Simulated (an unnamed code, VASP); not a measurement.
Two plane-wave programs on GaP4

```
Ga P
1.0
     0.00000    4.94894    4.94894
     4.94894    0.00000    4.94894
     4.94894    4.94894    0.00000
Ga P
1 4
Direct
  0.50000 0.50000 0.50000
  0.33022 0.33022 0.33022
  0.33022 0.33022 0.00935
  0.33022 0.00935 0.33022
  0.00935 0.33022 0.33022
```

Alike in both runs: functional PBE; k mesh 4 × 4 × 4; occupations gaussian, width 0.1 eV; no spin polarisation.

The unnamed code relaxed the structure, and its values are those at the end. VASP's run is a single point on that final structure, the one shown.

```csv
,VASP,unnamed code
version,VASP 6.6.1,unnamed code
potentials or method,"VASP PAW PBE potentials, release 64 (Ga_d, P)","scalar-relativistic, plane waves, PAW"
plane-wave cutoff (eV),520,420
valence electrons in the cell,33,33
```

```csv
,VASP,unnamed code,unnamed code less VASP
gap on the k mesh at the Fermi level (eV),none,none,-
pressure (GPa),-0.1,0.0,+0.11
rms of the force components (eV/Å),0.088,0.030,-0.0582
```

A gap of «none» marks a metal or a gap that the smearing closes.

How long it took:

- unnamed code: 12 s of wall time on 1 thread of an AMD EPYC 9R45 (Zen 5), started by `dft run input.yaml --threads 1 --pin off --max-ram 2560MiB --backend cpu --events-out ev --progress --plain --runs-dir out`.

Each run was timed once on a host shared with other jobs, which can slow it. The unnamed code's time covers its whole relaxation, of 11 steps. The unnamed code was a development build. These times show the scale of the cost.
